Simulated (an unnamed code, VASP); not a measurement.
**Cd: VASP beside the unnamed code**

```xyz
2
Lattice="3.0616 -0.0230 0.0000 -1.5507 2.6629 0.0000 0.0000 0.0000 5.5918" Properties=species:S:1:pos:R:3 pbc="T T T"
Cd   -0.0133    1.7676    1.3979
Cd    1.5242    0.8723    4.1938
```

Change from the starting cell: xy shear strain of -1.5 %.

Alike in both runs: task single point; functional PBE; k mesh 14 × 14 × 8; occupations fermi-dirac, width 0.05 eV; no spin polarisation.

```csv
,VASP,unnamed code
version,VASP 6.6.1,unnamed code
potentials or method,"VASP PAW PBE potentials, release 64 (Cd), cutoff 520 eV","all-electron LAPW, scalar-relativistic"
```

|  | VASP | unnamed code | unnamed code less VASP |
| --- | --- | --- | --- |
| pressure (GPa) | 0.3 | 0.0 | -0.26 |
| traceless stress, the component that is largest in VASP (GPa) | 0.14 | 0.13 | -0.006 |
| rms of the force components (eV/Å) | 0.006 | 0.006 | -0.0002 |

Atom by atom the forces differ by 0.000 eV/Å (rms over components). The unnamed code ran all-electron here, and VASP with PAW potentials.

How long it took:

- unnamed code: 55 s of wall time on 1 thread of an Intel Xeon 6975P-C (Granite Rapids), started by `dft run input.yaml --threads 1 --pin off --max-ram 2048MiB --backend cpu --events-out ev --progress --plain --runs-dir out`.

Each time is that of a single run on a host shared with other jobs, which can slow it. A run may also have computed things that aren't shown. The unnamed code was a development build.
